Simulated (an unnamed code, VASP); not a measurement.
**MgO: VASP beside the unnamed code**

```
Mg O
1.0
     2.85749    0.00000    0.00000
    -1.42874    2.47466    0.00000
     0.00000    0.00000    2.60623
Mg O
1 1
Direct
  0.00000 0.00000 0.00000
  0.33333 0.66667 0.50000
```

Alike in both runs: task single point; functional r2SCAN; k mesh 12 × 12 × 8; no spin polarisation.

|  | VASP | unnamed code |
| --- | --- | --- |
| version | VASP 6.6.1 | unnamed code |
| potentials or method | VASP PAW PBE potentials, release 64 (Mg_sv, O), cutoff 920 eV | plane waves, PAW |
| occupations | gaussian, width 0.01 eV | fixed |
| valence electrons in the cell | 16 | 16 |

|  | VASP | unnamed code | unnamed code less VASP |
| --- | --- | --- | --- |
| pressure (GPa) | 8.5 | 8.0 | -0.54 |
| traceless stress, the component that is largest in VASP (GPa) | 1.80 | 1.65 | -0.143 |

VASP's potentials were made for PBE, not for r2SCAN.
